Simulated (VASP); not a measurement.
# CoO (R-3m) in VASP: a series of runs

CoO is run at these levels: PBEsol, PBEsol+D4, PBE+D3(BJ); tasks: single point.

Program: VASP 6.6.1. These are calculated values, not measurements. Logs are shortened: lines on timing, memory, paths and dates and some standing lists are left out, and cuts for length are marked.

## 1. The cell of the first run

It takes space group R-3m (No. 166, trigonal). Conventional cell: a = 3.055 Å, b = 3.055 Å, c = 6.653 Å, α = 90.00°, β = 90.00°, γ = 120.00°. Co (site symmetry -3m) has 6 O at 2.08 Å and 6 Co at 2.83 Å within 2.9 Å. Within 2.9 Å of O (site symmetry -3m) lie 6 Co at 2.08 Å and 6 O at 2.83 Å.

## 2. Single point, PBEsol, collinear spin, ferromagnetic start

INCAR reads:

```
SYSTEM = CoO
PREC = Accurate
ENCUT = 700
EDIFF = 1E-6
ISMEAR = -1
SIGMA = 0.05
LREAL = .False.
LASPH = .True.
NELM = 200
ALGO = Normal
ISIF = 2
LWAVE = .False.
LCHARG = .False.
ISPIN = 2
MAGMOM = 2 0
LORBIT = 11
LMAXMIX = 4
GGA = PS
NBANDS = 22
GGA_COMPAT = .False.
```

KPOINTS reads:

```
Automatic mesh
0
Gamma
  11 11 11
  0 0 0
```

POSCAR reads:

```
CoO
1.0
    1.5273308165      0.8818048580      2.2175204671
   -1.5273308165      0.8818048580      2.2175204671
    0.0000000000     -1.7636097160      2.2175204671
Co O
1 1
Direct
    0.0000000000      0.0000000000      0.0000000000
    0.5000000000      0.5000000000      0.5000000000
```

Potentials or basis: VASP PAW PBE potentials, release 64 (Co_sv, O).

Run with:

```console
cat potpaw_PBE.64/Co_sv/POTCAR potpaw_PBE.64/O/POTCAR > POTCAR
mpirun -np 1 vasp_std > vasp.out
```

OUTCAR:

```text
SYSTEM = CoO
   PREC = Accurate
   ENCUT = 700
   EDIFF = 1E-6
   ISMEAR = -1
   LREAL = .False.
   LASPH = .True.
   NELM = 200
   ISIF = 2
   ISPIN = 2
   LORBIT = 11
   GGA = PS

 ion  position               nearest neighbor table
   1  0.000  0.000  0.000-   2 2.08   2 2.08   2 2.08   2 2.08   2 2.08   2 2.08
   2  0.500  0.500  0.500-   1 2.08   1 2.08   1 2.08   1 2.08   1 2.08   1 2.08

  LATTYP: Found a trigonal (rhomboedric) cell.
 ALAT       =     2.8333224759
 COS(alpha) =     0.4188286308

  Lattice vectors:

 A1 = (   1.5273308165,   0.8818048580,   2.2175204671)
 A2 = (  -1.5273308165,   0.8818048580,   2.2175204671)
 A3 = (   0.0000000000,  -1.7636097160,   2.2175204671)

Analysis of symmetry for initial positions (statically):
=====================================================================
 Subroutine PRICEL returns:
 Original cell was already a primitive cell.

 Routine SETGRP: Setting up the symmetry group for a
 trigonal (rhombohedral) supercell.

 Subroutine GETGRP returns: Found 12 space group operations
 (whereof 12 operations were pure point group operations)
 out of a pool of 12 trial point group operations.

The static configuration has the point symmetry D_3d.

Analysis of symmetry for dynamics (positions and initial velocities):
=====================================================================
 Subroutine PRICEL returns:
 Original cell was already a primitive cell.

 Routine SETGRP: Setting up the symmetry group for a
 trigonal (rhombohedral) supercell.

 Subroutine GETGRP returns: Found 12 space group operations
 (whereof 12 operations were pure point group operations)
 out of a pool of 12 trial point group operations.

The dynamic configuration has the point symmetry D_3d.

Analysis of structural, dynamic, and magnetic symmetry:
=====================================================================
 Subroutine PRICEL returns:
 Original cell was already a primitive cell.

 Routine SETGRP: Setting up the symmetry group for a
 trigonal (rhombohedral) supercell.

 Subroutine GETGRP returns: Found 12 space group operations
 (whereof 12 operations were pure point group operations)
 out of a pool of 12 trial point group operations.

The overall configuration has the point symmetry D_3d.

 Subroutine INISYM returns: Found 12 space group operations
 (whereof 12 operations are pure point group operations),
 and found     1 'primitive' translations

----------------------------------------------------------------------------------------

                                     Primitive cell

  volume of cell :      17.9194

  direct lattice vectors                    reciprocal lattice vectors
     1.527330816  0.881804858  2.217520467     0.327368501  0.189006292  0.150318041
    -1.527330816  0.881804858  2.217520467    -0.327368501  0.189006292  0.150318041
     0.000000000 -1.763609716  2.217520467     0.000000000 -0.378012584  0.150318041

  length of vectors
     2.833322476  2.833322476  2.833322476     0.406803426  0.406803426  0.406803426

  position of ions in fractional coordinates (direct lattice)
     0.000000000  0.000000000  0.000000000
     0.500000000  0.500000000  0.500000000

  ion indices of the primitive-cell ions
   primitive index   ion index
                 1           1
                 2           2

----------------------------------------------------------------------------------------

 KPOINTS: Automatic mesh

Automatic generation of k-mesh.
 Grid dimensions read from file:
 generate k-points for:   11   11   11

 Generating k-lattice:

  Cartesian coordinates                     Fractional coordinates (reciprocal lattice)
     0.029760773  0.017182390  0.013665276     0.090909091 -0.000000000 -0.000000000
    -0.029760773  0.017182390  0.013665276    -0.000000000  0.090909091 -0.000000000
     0.000000000 -0.034364780  0.013665276    -0.000000000 -0.000000000  0.090909091

  Length of vectors
     0.036982130  0.036982130  0.036982130

  Shift w.r.t. Gamma in fractional coordinates (k-lattice)
     0.000000000  0.000000000  0.000000000

 Subroutine IBZKPT returns following result:
 ===========================================

 Found    146 irreducible k-points:

 Following reciprocal coordinates:
            Coordinates               Weight
  0.000000  0.000000  0.000000      1.000000
  0.090909  0.000000 -0.000000      6.000000
  0.181818 -0.000000  0.000000      6.000000
  0.272727  0.000000  0.000000      6.000000
  0.363636  0.000000  0.000000      6.000000
  0.454545  0.000000  0.000000      6.000000
[... 16 lines left out ...]
 -0.272727  0.181818  0.000000     12.000000
 -0.181818  0.181818  0.000000      6.000000
 [... further k-points ...]
   k-points           NKPTS =    146   k-points in BZ     NKDIM =    146   number of bands    NBANDS=     22
   number of dos      NEDOS =    301   number of ions     NIONS =      2
   total plane-waves  NPLWV =  13824
   dimension x,y,z NGX =    24 NGY =   24 NGZ =   24
   dimension x,y,z NGXF=    48 NGYF=   48 NGZF=   48
   ions per type =               1   1
   NGX,Y,Z   is equivalent  to a cutoff of  14.08, 14.08, 14.08 a.u.
   NGXF,Y,Z  is equivalent  to a cutoff of  28.16, 28.16, 28.16 a.u.
 SYSTEM =  CoO
   PREC   = accura    normal or accurate (medium, high low for compatibility)
   ISTART =      0    job   : 0-new  1-cont  2-samecut
   ICHARG =      2    charge: 1-file 2-atom 10-const
   ISPIN  =      2    spin polarized calculation?
   LNONCOLLINEAR =      F non collinear calculations
   LSORBIT =      F    spin-orbit coupling
   LASPH  =      T    aspherical Exc in radial PAW
   ENCUT  =  700.0 eV  51.45 Ry    7.17 a.u.   6.11  6.11  6.11*2*pi/ulx,y,z
   NELM   =    200;   NELMIN=  2; NELMDL= -5     # of ELM steps
   EDIFF  = 0.1E-05   stopping-criterion for ELM
   LREAL  =      F    real-space projection
   EDIFFG = 0.1E-04   stopping-criterion for IOM
   NSW    =      0    number of steps for IOM
   IBRION =     -1    ionic relax: 0-MD 1-quasi-New 2-CG
   NFREE  =      0    steps in history (QN), initial steepest desc. (CG)
   ISIF   =      2    stress and relaxation
   ISYM   =      2    0-nonsym 1-usesym 2-fastsym
   POTIM  = 0.5000    time-step for ionic-motion
   TEBEG  =    0.0;   TEEND  =   0.0 temperature during run
   PSTRESS=    0.0 pullay stress
   NELECT =      23.0000    total number of electrons
   NUPDOWN=      -1.0000    fix difference up-down
   EMIN   =  10.00;   EMAX   =-10.00  energy-range for DOS
   EFERMI =   0.00;   METHOD = LEGACY
   ISMEAR =    -1;   SIGMA  =   0.05  broadening in eV -4-tet -1-fermi 0-gaus
   EFERMI_NEDOS =   21; number of points for ismear=-14 and -15
   IALGO  =     38    algorithm
   IMIX   =      4    mixing-type and parameters
     AMIX     =   0.40;   BMIX     =  1.00
     AMIX_MAG =   1.60;   BMIX_MAG =  1.00
  volume/ion in A,a.u.               =       8.96        60.46
  Fermi-wavevector in a.u.,A,eV,Ry     =   1.779137  3.362081 43.066886  3.165327
  Thomas-Fermi vector in A             =   2.844190
   LORBIT       =     11    0 simple, 1 ext, 2 COOP (PROOUT), +10 PAW based schemes
   GGA     = PS    functional components
   LHFCALC =     F    Hartree Fock is set to
   AEXX    =    0.0000 exact exchange contribution
   IVDW    =     0    specifies the selected vdW correction
   LEPSILON=     F    determine dielectric tensor
   LRPA    =     F    only Hartree local field effects (RPA)
 spin polarized calculation
  energy-cutoff  :      700.00
  volume of cell :       17.92
 maximum number of plane-waves:       781
   NGX = 13   NGY = 13   NGZ = 13

 number of electron      22.9999968 magnetization       2.7014663

 Free energy of the ion-electron system (eV)
  ---------------------------------------------------
  ext. energy  EPLUGINS =         0.00000000
  ---------------------------------------------------
  free energy    TOTEN  =       -14.09651442 eV

  energy without entropy =      -14.07025778  energy(sigma->0) =      -14.08338610

 E-fermi :   9.9239     XC(G=0): -13.4275

 val. band max:        9.9216917481   @ k =  -0.4545   0.3636   0.2727
 cond. band min:       9.9263702394   @ k =  -0.3636  -0.3636   0.0909
 fundamental gap:      0.0046784913
 Fermi energy:         9.9239347457

 spin component 1

 k-point     1 :       0.0000    0.0000    0.0000
  band No.  band energies     occupation
      1     -86.6064      1.00000
      2     -50.0312      1.00000
      3     -50.0312      1.00000
      4     -49.9064      1.00000
      5     -10.9865      1.00000
      6       6.1854      1.00000
[... 14 lines left out ...]
     21      34.6746      0.00000
     22      35.6536      0.00000

 k-point     2 :       0.0909    0.0000   -0.0000
  band No.  band energies     occupation
      1     -86.6060      1.00000
      2     -50.0344      1.00000
      3     -50.0314      1.00000
      4     -49.9081      1.00000
      5     -10.8925      1.00000
      6       5.3356      1.00000
[... 542 lines left out ...]
 k-point    24 :      -0.1818    0.1818    0.0000
  band No.  band energies     occupation
      1     -86.6031      1.00000
      2     -50.0535      1.00000
      3     -50.0378      1.00000
      4     -49.9178      1.00000
      5     -10.1823      1.00000
      6       2.6744      1.00000
[... 14 lines left out ...]
     21      36.7767      0.00000
     22      39.6849      0.00000

 [... further k-points ...]

 spin component 2

 k-point     1 :       0.0000    0.0000    0.0000
  band No.  band energies     occupation
      1     -83.7817      1.00000
      2     -47.2433      1.00000
      3     -47.2433      1.00000
      4     -47.2071      1.00000
      5     -10.5271      1.00000
      6       6.6820      1.00000
[... 14 lines left out ...]
     21      35.6188      0.00000
     22      36.5103      0.00000

 k-point     2 :       0.0909    0.0000   -0.0000
  band No.  band energies     occupation
      1     -83.7813      1.00000
      2     -47.2472      1.00000
      3     -47.2436      1.00000
      4     -47.2089      1.00000
      5     -10.4309      1.00000
      6       5.9853      1.00000
[... 542 lines left out ...]
 k-point    24 :      -0.1818    0.1818    0.0000
  band No.  band energies     occupation
      1     -83.7781      1.00000
      2     -47.2696      1.00000
      3     -47.2523      1.00000
      4     -47.2187      1.00000
      5      -9.7011      1.00000
      6       3.3573      1.00000
[... 14 lines left out ...]
     21      37.2385      0.00000
     22      40.3124      0.00000

 [... further k-points ...]
[... 5 lines left out ...]
  --------------------------------------------------------------------------------------
  -------------------------------------------------------------------------------------
  Total       -0.1207546     -0.1207546     -0.1156013      0.0000000     -0.0000000      0.0000000
  in kB      -10.7966659    -10.7966659    -10.3359152      0.0000000     -0.0000000      0.0000000
  external PRESSURE =     -10.6430824 kB  Pullay stress =       0.0000000 kB

 VOLUME and BASIS-vectors are now :
 -----------------------------------------------------------------------------
  energy-cutoff  :      700.00
  volume of cell :       17.92
      direct lattice vectors                 reciprocal lattice vectors
     1.527330816  0.881804858  2.217520467     0.327368501  0.189006292  0.150318041
    -1.527330816  0.881804858  2.217520467    -0.327368501  0.189006292  0.150318041
     0.000000000 -1.763609716  2.217520467     0.000000000 -0.378012584  0.150318041

 POSITION                                       TOTAL-FORCE (eV/Angst)
 -----------------------------------------------------------------------------------
      0.00000      0.00000      0.00000         0.000000      0.000000     -0.000000
      0.00000      0.00000      3.32628        -0.000000      0.000000      0.000000
 -----------------------------------------------------------------------------------
    total drift:                               -0.000000     -0.000000     -0.000000

  FREE ENERGIE OF THE ION-ELECTRON SYSTEM (eV)
  ---------------------------------------------------
  free  energy   TOTEN  =       -14.0965144176 eV

  energy  without entropy=      -14.0702577841  energy(sigma->0) =      -14.08338610

 total charge

# of ion       s       p       d       tot
------------------------------------------
    1        2.153   6.074   6.697  14.923
    2        1.548   3.429   0.000   4.977
--------------------------------------------------
tot          3.701   9.503   6.697  19.901

 magnetization (x)

# of ion       s       p       d       tot
------------------------------------------
    1        0.013   0.010   2.323   2.347
    2        0.031   0.233   0.000   0.264
--------------------------------------------------
tot          0.044   0.244   2.323   2.610
```

Wall time 52 s (1 thread of Intel Xeon 6975P-C (Granite Rapids), shared host); peak memory 0.24 GiB.

Results:

| Property | Result |
| --- | --- |
| Free energy | -14.0965 eV |
| Pressure | -1.1 GPa |
| Net moment | 2.70 μB per cell |
| Site moments | Co +2.35; O +0.26 μB |
| Valence electrons inside the program's atomic spheres | Co 14.92; O 4.98 |

Levels at points of the mesh, in eV from the Fermi level:
Spin up:
```csv
k point,band 10,band 11,band 12,band 13,band 14,band 15,band 16,band 17
"(0.00, 0.00, 0.00)",-3.15,-3.15,-3.05,-2.81,1.27,16.66,17.47,17.47
```
Spin down:
```csv
k point,band 6,band 7,band 8,band 9,band 10,band 11,band 12,band 13,band 14,band 15
"(0.00, 0.00, 0.00)",-3.24,-3.24,-2.48,-1.53,-1.53,-1.00,-0.21,-0.21,1.84,16.65
```

Caveat: the PAW data sets were made with another functional, which shifts forces and pressure a little; a cell with one magnetic atom can't hold antiferromagnetic order, which such compounds often take; semilocal functionals often make such compounds metallic where correlation or magnetic order opens a gap, which also shifts bond lengths.

## 3. Single point, PBEsol+D4, collinear spin, ferromagnetic start

INCAR reads:

```
SYSTEM = CoO
ALGO = Normal
EDIFF = 1E-6
ENCUT = 700
GGA = PS
GGA_COMPAT = .FALSE.
ISIF = 2
ISMEAR = -1
ISPIN = 2
IVDW = 13
LASPH = .TRUE.
LCHARG = .FALSE.
LMAXMIX = 4
LORBIT = 11
LREAL = .FALSE.
LWAVE = .FALSE.
MAGMOM = 2 0
NBANDS = 22
NELM = 200
PREC = Accurate
SIGMA = 0.05
```

KPOINTS reads:

```
k-points
0
G
  11 11 11
  0 0 0
```

POSCAR reads:

```
CoO
1.0
    1.5241780347      0.8799845987      2.2245034607
   -1.5241780347      0.8799845987      2.2245034607
    0.0000000000     -1.7599691973      2.2245034607
Co O
1 1
Direct
    0.0000000000      0.0000000000      0.0000000000
    0.5000000000      0.5000000000      0.5000000000
```

Potentials or basis: VASP PAW PBE potentials, release 64 (Co_sv, O).

Run with:

```console
cat potpaw_PBE.64/Co_sv/POTCAR potpaw_PBE.64/O/POTCAR > POTCAR
mpirun -np 1 vasp_std > vasp.out
```

Run time: 1.9 min. Hardware: 1 thread of Intel Xeon Platinum 8488C (Sapphire Rapids), shared host; peak memory 0.24 GiB.

The run converged. Its results:

```yaml
Free_energy: -14.4284 eV
Pressure: -1.1 GPa
Net_moment: 2.70 μB per cell
Site_moments: Co +2.34; O +0.26 μB
Valence_electrons_inside_the_program's_atomic_spheres: Co 14.93; O 4.98
Dispersion_energy_per_atom: -0.166 eV
```

Stress tensor (GPa, compression positive):
```
-1.09  0.00  0.00
 0.00 -1.09  0.00
 0.00  0.00 -1.00
```

Levels at points of the mesh, in eV from the Fermi level:
Spin up:
| k point | band 11 | band 12 | band 13 | band 14 | band 15 | band 16 |
| --- | --- | --- | --- | --- | --- | --- |
| (0.00, 0.00, 0.00) | -3.15 | -3.08 | -2.83 | 1.27 | 16.66 | 17.51 |
Spin down:
```tsv
k point	band 7	band 8	band 9	band 10	band 11	band 12	band 13	band 14
(0.00, 0.00, 0.00)	-3.25	-2.51	-1.52	-1.52	-1.01	-0.21	-0.21	1.84
```

Caveat: the PAW data sets were made with another functional, which shifts forces and pressure a little; a cell with one magnetic atom can't hold antiferromagnetic order, which such compounds often take; semilocal functionals often make such compounds metallic where correlation or magnetic order opens a gap, which also shifts bond lengths.

(Part 1 of 2 ends here.)
